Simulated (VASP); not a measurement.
Set up this calculation in VASP 6.6.1, as the native input.

- Task: single point
- Functional: PBE
- Potentials or basis: VASP PAW PBE potentials, release 64 (Ti_sv, Si)
- Cutoff: 520 eV
- k mesh: 5 × 6 × 1
- Occupations: gaussian, width 0.1 eV
- Spin: no spin polarisation
- Dipole correction: yes
- Further INCAR settings: ALGO = Normal; EDIFF = 1e-06; NBANDS = 86

The structure of Ti12Si lies in POSCAR:

```
Ti12Si
1.0
    5.8763264169      0.0000000000      0.0000000000
    0.0000000000      4.6504654180      0.0000000000
    0.0000000000      0.0000000000     21.2842241681
Ti Si
12 1
Direct
    0.0000000000      0.7500000000      0.1879326194
    0.5000000000      0.7500000000      0.1879326194
    0.2500000000      0.2500000000      0.2277825408
    0.7500000000      0.2500000000      0.2277825408
    0.2500000000      0.7500000000      0.3074823836
    0.7500000000      0.7500000000      0.3074823836
    0.0000000000      0.2500000000      0.3461292001
    0.5000000000      0.2500000000      0.3461292001
    0.0000000000      0.7500000000      0.4220680055
    0.5000000000      0.7500000000      0.4220680055
    0.2500000000      0.2500000000      0.4596937192
    0.7500000000      0.2500000000      0.4596937192
    0.2500000000      0.5833333333      0.5355268420
```

One way to write it, as run:

INCAR

```
PREC     = Accurate       # precision mode
ENCUT    = 520            # plane-wave cutoff, eV
EDIFF    = 1E-6           # SCF threshold, eV
ISMEAR   = 0              # smearing method
SIGMA    = 0.1            # smearing width, eV
LREAL    = False          # projectors in reciprocal space
LASPH    = True           # aspherical terms in the spheres
NELM     = 100            # most SCF steps
ALGO     = Normal         # electronic algorithm
ISIF     = 2              # what is computed and relaxed
LWAVE    = False          # write WAVECAR
LCHARG   = False          # write CHGCAR
LDIPOL   = True         
IDIPOL   = 3            
DIPOL    = 0.5 0.5 0.341
GGA      = PE             # functional
NBANDS   = 86             # bands
```

KPOINTS

```
regular mesh
0
Gamma
  5 6 1
```

Potentials or basis: VASP PAW PBE potentials, release 64 (Ti_sv, Si).

Run with:

```console
$ cat potpaw_PBE.64/Ti_sv/POTCAR potpaw_PBE.64/Si/POTCAR > POTCAR
$ mpirun -np 1 vasp_std > vasp.out
```

It gave:

```json
{
 "Largest force": "2.514 eV/Å",
 "Band gap on the k mesh": "zero (bands 74 and 75 overlap by 0.26 eV)"
}
```

Run time: 23 min on 1 thread of Intel(R) Xeon(R) 6975P-C (Granite Rapids) (shared host), peak memory 0.8 GiB.
